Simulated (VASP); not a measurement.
# Sn3As (Pm-3m) in VASP: notebook

Sn3As is run at these levels: PBE; tasks: single point, relaxation of cell and atoms.

All numbers are computed with VASP 6.6.1; they aren't measurements. Logs are shortened: lines on timing, memory, paths and dates and some standing lists are left out, and cuts for length are marked.

## (1) The cell of the first run

The structure is cubic, space group Pm-3m (No. 221). The conventional cell has a = 4.546 Å, b = 4.546 Å, c = 4.546 Å, α = 90.00°, β = 90.00°, γ = 90.00°. Within 4.2 Å of Sn (site symmetry 4/mmm) lie 8 Sn at 3.21 Å and 4 As at 3.21 Å. As (site symmetry m-3m) has 12 Sn at 3.21 Å within 4.2 Å.

The cell was generated, and may not be a known phase.

## (2) Single point, PBE

Input file INCAR:

```
SYSTEM = Sn3As
  ALGO = Normal
  EDIFF = 1E-7
  ENCUT = 520
  GGA = PE
  ISIF = 2
  ISMEAR = 0
  LASPH = .TRUE.
  LCHARG = .FALSE.
  LREAL = .FALSE.
  LWAVE = .FALSE.
  NBANDS = 32
  NELM = 80
  PREC = Accurate
  SIGMA = 0.1
```

Input file KPOINTS:

```
k-points
0
G
  4 4 4
  0 0 0
```

Input file POSCAR:

```
Sn3As
1.0
    4.5456305900      0.0000000000      0.0000000000
    0.0000000000      4.5456305900      0.0000000000
    0.0000000000      0.0000000000      4.5456305900
Sn As
3 1
Direct
    0.5000000000      0.0000000000      0.5000000000
    0.0000000000      0.5000000000      0.5000000000
    0.5000000000      0.5000000000      0.0000000000
    0.0000000000      0.0000000000      0.0000000000
```

Potentials or basis: VASP PAW PBE potentials, release 64 (Sn_d, As).

Command:

```console
cat potpaw_PBE.64/Sn_d/POTCAR potpaw_PBE.64/As/POTCAR > POTCAR
mpirun -np 1 vasp_std > vasp.out
```

OUTCAR:

```text
SYSTEM = Sn3As
   EDIFF = 1E-7
   ENCUT = 520
   GGA = PE
   ISIF = 2
   ISMEAR = 0
   LASPH = .TRUE.
   LREAL = .FALSE.
   NELM = 80
   PREC = Accurate

 ion  position               nearest neighbor table
   1  0.500  0.000  0.500-   2 3.21   3 3.21   4 3.21   3 3.21   4 3.21   2 3.21   3 3.21   3 3.21
                             2 3.21   4 3.21   4 3.21   2 3.21
   2  0.000  0.500  0.500-   1 3.21   3 3.21   4 3.21   3 3.21   4 3.21   1 3.21   4 3.21   4 3.21
                             1 3.21   3 3.21   3 3.21   1 3.21
   3  0.500  0.500  0.000-   1 3.21   2 3.21   4 3.21   1 3.21   2 3.21   1 3.21   4 3.21   1 3.21
                             2 3.21   4 3.21   2 3.21   4 3.21
   4  0.000  0.000  0.000-   1 3.21   2 3.21   3 3.21   1 3.21   2 3.21   2 3.21   3 3.21   2 3.21
                             1 3.21   3 3.21   1 3.21   3 3.21

  LATTYP: Found a simple cubic cell.
 ALAT       =     4.5456305900

  Lattice vectors:

 A1 = (   4.5456305900,   0.0000000000,   0.0000000000)
 A2 = (   0.0000000000,   4.5456305900,   0.0000000000)
 A3 = (   0.0000000000,   0.0000000000,   4.5456305900)

Analysis of symmetry for initial positions (statically):
=====================================================================
 Subroutine PRICEL returns:
 Original cell was already a primitive cell.

 Routine SETGRP: Setting up the symmetry group for a
 simple cubic supercell.

 Subroutine GETGRP returns: Found 48 space group operations
 (whereof 48 operations were pure point group operations)
 out of a pool of 48 trial point group operations.

The static configuration has the point symmetry O_h .

Analysis of symmetry for dynamics (positions and initial velocities):
=====================================================================
 Subroutine PRICEL returns:
 Original cell was already a primitive cell.

 Routine SETGRP: Setting up the symmetry group for a
 simple cubic supercell.

 Subroutine GETGRP returns: Found 48 space group operations
 (whereof 48 operations were pure point group operations)
 out of a pool of 48 trial point group operations.

The dynamic configuration has the point symmetry O_h .

 Subroutine INISYM returns: Found 48 space group operations
 (whereof 48 operations are pure point group operations),
 and found     1 'primitive' translations

----------------------------------------------------------------------------------------

                                     Primitive cell

  volume of cell :      93.9253

  direct lattice vectors                    reciprocal lattice vectors
     4.545630590  0.000000000  0.000000000     0.219991480  0.000000000  0.000000000
     0.000000000  4.545630590  0.000000000     0.000000000  0.219991480  0.000000000
     0.000000000  0.000000000  4.545630590     0.000000000  0.000000000  0.219991480

  length of vectors
     4.545630590  4.545630590  4.545630590     0.219991480  0.219991480  0.219991480

  position of ions in fractional coordinates (direct lattice)
     0.500000000  0.000000000  0.500000000
     0.000000000  0.500000000  0.500000000
     0.500000000  0.500000000  0.000000000
     0.000000000  0.000000000  0.000000000

  ion indices of the primitive-cell ions
   primitive index   ion index
                 1           1
                 2           2
                 3           3
                 4           4

----------------------------------------------------------------------------------------

 KPOINTS: k-points

Automatic generation of k-mesh.
 Grid dimensions read from file:
 generate k-points for:    4    4    4

 Generating k-lattice:

  Cartesian coordinates                     Fractional coordinates (reciprocal lattice)
     0.054997870  0.000000000  0.000000000     0.250000000  0.000000000  0.000000000
     0.000000000  0.054997870  0.000000000     0.000000000  0.250000000  0.000000000
     0.000000000  0.000000000  0.054997870     0.000000000  0.000000000  0.250000000

  Length of vectors
     0.054997870  0.054997870  0.054997870

  Shift w.r.t. Gamma in fractional coordinates (k-lattice)
     0.000000000  0.000000000  0.000000000

 Subroutine IBZKPT returns following result:
 ===========================================

 Found     10 irreducible k-points:

 Following reciprocal coordinates:
            Coordinates               Weight
  0.000000  0.000000  0.000000      1.000000
  0.250000  0.000000  0.000000      6.000000
  0.500000  0.000000  0.000000      3.000000
  0.250000  0.250000  0.000000     12.000000
  0.500000  0.250000  0.000000     12.000000
  0.500000  0.500000  0.000000      3.000000
  0.250000  0.250000  0.250000      8.000000
  0.500000  0.250000  0.250000     12.000000
  0.500000  0.500000  0.250000      6.000000
  0.500000  0.500000  0.500000      1.000000
   k-points           NKPTS =     10   k-points in BZ     NKDIM =     10   number of bands    NBANDS=     32
   number of dos      NEDOS =    301   number of ions     NIONS =      4
   total plane-waves  NPLWV =  46656
   dimension x,y,z NGX =    36 NGY =   36 NGZ =   36
   dimension x,y,z NGXF=    72 NGYF=   72 NGZF=   72
   ions per type =               3   1
   NGX,Y,Z   is equivalent  to a cutoff of  13.17, 13.17, 13.17 a.u.
   NGXF,Y,Z  is equivalent  to a cutoff of  26.33, 26.33, 26.33 a.u.
 SYSTEM =  Sn3As
   PREC   = accura    normal or accurate (medium, high low for compatibility)
   ISTART =      0    job   : 0-new  1-cont  2-samecut
   ICHARG =      2    charge: 1-file 2-atom 10-const
   ISPIN  =      1    spin polarized calculation?
   LNONCOLLINEAR =      F non collinear calculations
   LSORBIT =      F    spin-orbit coupling
   LASPH  =      T    aspherical Exc in radial PAW
   ENCUT  =  520.0 eV  38.22 Ry    6.18 a.u.   8.45  8.45  8.45*2*pi/ulx,y,z
   NELM   =     80;   NELMIN=  2; NELMDL= -5     # of ELM steps
   EDIFF  = 0.1E-06   stopping-criterion for ELM
   LREAL  =      F    real-space projection
   EDIFFG = 0.1E-05   stopping-criterion for IOM
   NSW    =      0    number of steps for IOM
   IBRION =     -1    ionic relax: 0-MD 1-quasi-New 2-CG
   NFREE  =      0    steps in history (QN), initial steepest desc. (CG)
   ISIF   =      2    stress and relaxation
   ISYM   =      2    0-nonsym 1-usesym 2-fastsym
   POTIM  = 0.5000    time-step for ionic-motion
   TEBEG  =    0.0;   TEEND  =   0.0 temperature during run
   PSTRESS=    0.0 pullay stress
   NELECT =      47.0000    total number of electrons
   NUPDOWN=      -1.0000    fix difference up-down
   EMIN   =  10.00;   EMAX   =-10.00  energy-range for DOS
   EFERMI =   0.00;   METHOD = LEGACY
   ISMEAR =     0;   SIGMA  =   0.10  broadening in eV -4-tet -1-fermi 0-gaus
   EFERMI_NEDOS =   21; number of points for ismear=-14 and -15
   IALGO  =     38    algorithm
   IMIX   =      4    mixing-type and parameters
     AMIX     =   0.40;   BMIX     =  1.00
     AMIX_MAG =   1.60;   BMIX_MAG =  1.00
  volume/ion in A,a.u.               =      23.48       158.46
  Fermi-wavevector in a.u.,A,eV,Ry     =   1.299711  2.456097 22.983608  1.689248
  Thomas-Fermi vector in A             =   2.430957
   LORBIT       =      0    0 simple, 1 ext, 2 COOP (PROOUT), +10 PAW based schemes
   GGA     = PE    functional components
   LHFCALC =     F    Hartree Fock is set to
   AEXX    =    0.0000 exact exchange contribution
   IVDW    =     0    specifies the selected vdW correction
   LEPSILON=     F    determine dielectric tensor
   LRPA    =     F    only Hartree local field effects (RPA)
 non-spin polarized calculation
 Gauss-broadening in eV      SIGMA  =   0.10
  energy-cutoff  :      520.00
  volume of cell :       93.93
 maximum number of plane-waves:      2560
 NGX is ok and might be reduce to    36

 number of electron      47.0000042 magnetization

 Free energy of the ion-electron system (eV)
  ---------------------------------------------------
  ext. energy  EPLUGINS =         0.00000000
  ---------------------------------------------------
  free energy    TOTEN  =       -15.48866636 eV

  energy without entropy =      -15.47462768  energy(sigma->0) =      -15.48164702

 E-fermi :   8.6672     XC(G=0): -10.7628

 val. band max:        8.5983559271   @ k =   0.2500   0.0000   0.0000
 cond. band min:       8.6977540159   @ k =   0.5000   0.5000   0.0000
 fundamental gap:      0.0993980888
 Fermi energy:         8.6672161914

 k-point     1 :       0.0000    0.0000    0.0000
  band No.  band energies     occupation
      1     -13.1353      2.00000
      2     -13.1353      2.00000
      3     -13.1353      2.00000
      4     -13.0856      2.00000
      5     -13.0597      2.00000
      6     -13.0597      2.00000
[... 24 lines left out ...]
     31      14.5791      0.00000
     32      14.5799      0.00000

 k-point     2 :       0.2500    0.0000    0.0000
  band No.  band energies     occupation
      1     -13.1278      2.00000
      2     -13.0894      2.00000
      3     -13.0894      2.00000
      4     -13.0590      2.00000
      5     -13.0513      2.00000
      6     -13.0330      2.00000
[... 24 lines left out ...]
     31      14.8998      0.00000
     32      14.9203      0.00000

 k-point     3 :       0.5000    0.0000    0.0000
  band No.  band energies     occupation
      1     -13.1196      2.00000
      2     -13.0541      2.00000
      3     -13.0058      2.00000
      4     -13.0058      2.00000
      5     -13.0039      2.00000
      6     -12.9917      2.00000
[... 24 lines left out ...]
     31      13.1856      0.00000
     32      15.6790      0.00000

 k-point     4 :       0.2500    0.2500    0.0000
  band No.  band energies     occupation
      1     -13.0942      2.00000
      2     -13.0842      2.00000
      3     -13.0700      2.00000
      4     -13.0429      2.00000
      5     -13.0235      2.00000
      6     -13.0049      2.00000
[... 24 lines left out ...]
     31      15.0621      0.00000
     32      16.4635      0.00000

 k-point     5 :       0.5000    0.2500    0.0000
  band No.  band energies     occupation
      1     -13.0769      2.00000
      2     -13.0547      2.00000
      3     -13.0395      2.00000
      4     -13.0160      2.00000
      5     -12.9881      2.00000
      6     -12.9829      2.00000
[... 24 lines left out ...]
     31      13.8976      0.00000
     32      17.7597      0.00000

 k-point     6 :       0.5000    0.5000    0.0000
  band No.  band energies     occupation
      1     -13.0599      2.00000
      2     -13.0599      2.00000
      3     -13.0237      2.00000
      4     -13.0019      2.00000
      5     -12.9838      2.00000
      6     -12.9791      2.00000
[... 24 lines left out ...]
     31      15.0356      0.00000
     32      16.6971      0.00000

 k-point     7 :       0.2500    0.2500    0.2500
  band No.  band energies     occupation
      1     -13.0874      2.00000
      2     -13.0751      2.00000
      3     -13.0751      2.00000
      4     -13.0190      2.00000
      5     -12.9972      2.00000
      6     -12.9972      2.00000
[... 24 lines left out ...]
     31      15.4361      0.00000
     32      15.4361      0.00000

 k-point     8 :       0.5000    0.2500    0.2500
  band No.  band energies     occupation
      1     -13.0714      2.00000
      2     -13.0510      2.00000
      3     -13.0467      2.00000
      4     -13.0433      2.00000
      5     -13.0147      2.00000
      6     -13.0043      2.00000
[... 24 lines left out ...]
     31      14.0976      0.00000
     32      16.9045      0.00000

 k-point     9 :       0.5000    0.5000    0.2500
  band No.  band energies     occupation
      1     -13.0601      2.00000
      2     -13.0592      2.00000
      3     -13.0592      2.00000
      4     -13.0308      2.00000
      5     -13.0271      2.00000
      6     -13.0179      2.00000
[... 24 lines left out ...]
     31      15.2466      0.00000
     32      17.2485      0.00000

 k-point    10 :       0.5000    0.5000    0.5000
  band No.  band energies     occupation
      1     -13.0820      2.00000
      2     -13.0615      2.00000
      3     -13.0615      2.00000
      4     -13.0615      2.00000
      5     -13.0446      2.00000
      6     -13.0446      2.00000
[... 24 lines left out ...]
     31      15.7384      0.00000
     32      17.4567      0.00000

------------------------ aborting loop because EDIFF is reached ----------------------------------------

  FORCE on cell =-STRESS in cart. coord.  units (eV):
  Direction    XX          YY          ZZ          XY          YZ          ZX
  --------------------------------------------------------------------------------------
  -------------------------------------------------------------------------------------
  Total        3.5183521      3.5183521      3.5183521      0.0000000     -0.0000000      0.0000000
  in kB       60.0160578     60.0160578     60.0160578      0.0000000     -0.0000000      0.0000000
  external PRESSURE =      60.0160578 kB  Pullay stress =       0.0000000 kB

 VOLUME and BASIS-vectors are now :
 -----------------------------------------------------------------------------
  energy-cutoff  :      520.00
  volume of cell :       93.93
      direct lattice vectors                 reciprocal lattice vectors
     4.545630590  0.000000000  0.000000000     0.219991480  0.000000000  0.000000000
     0.000000000  4.545630590  0.000000000     0.000000000  0.219991480  0.000000000
     0.000000000  0.000000000  4.545630590     0.000000000  0.000000000  0.219991480

 POSITION                                       TOTAL-FORCE (eV/Angst)
 -----------------------------------------------------------------------------------
      2.27282      0.00000      2.27282         0.000000      0.000000      0.000000
      0.00000      2.27282      2.27282         0.000000      0.000000      0.000000
      2.27282      2.27282      0.00000         0.000000      0.000000      0.000000
      0.00000      0.00000      0.00000         0.000000      0.000000      0.000000
 -----------------------------------------------------------------------------------
    total drift:                                0.000000      0.000000      0.000000

  FREE ENERGIE OF THE ION-ELECTRON SYSTEM (eV)
  ---------------------------------------------------
  free  energy   TOTEN  =       -15.4886663634 eV

  energy  without entropy=      -15.4746276755  energy(sigma->0) =      -15.48164702
```

It took 48 s on 1 thread of Intel Xeon 8259CL, shared host; peak memory 0.21 GiB.

What came out:

```
Free energy            : -15.4887 eV
Pressure               : 6.0 GPa
Band gap on the k mesh : zero (an odd number of electrons rules out a gap without spin polarisation)
```

Caveat: the cell stands under pressure; spin-orbit coupling is left out, which moves the levels of the heavy elements.

(Part 1 of 2 ends here.)

The gap in the log of VASP goes by the Fermi energy; the results here count the filled bands.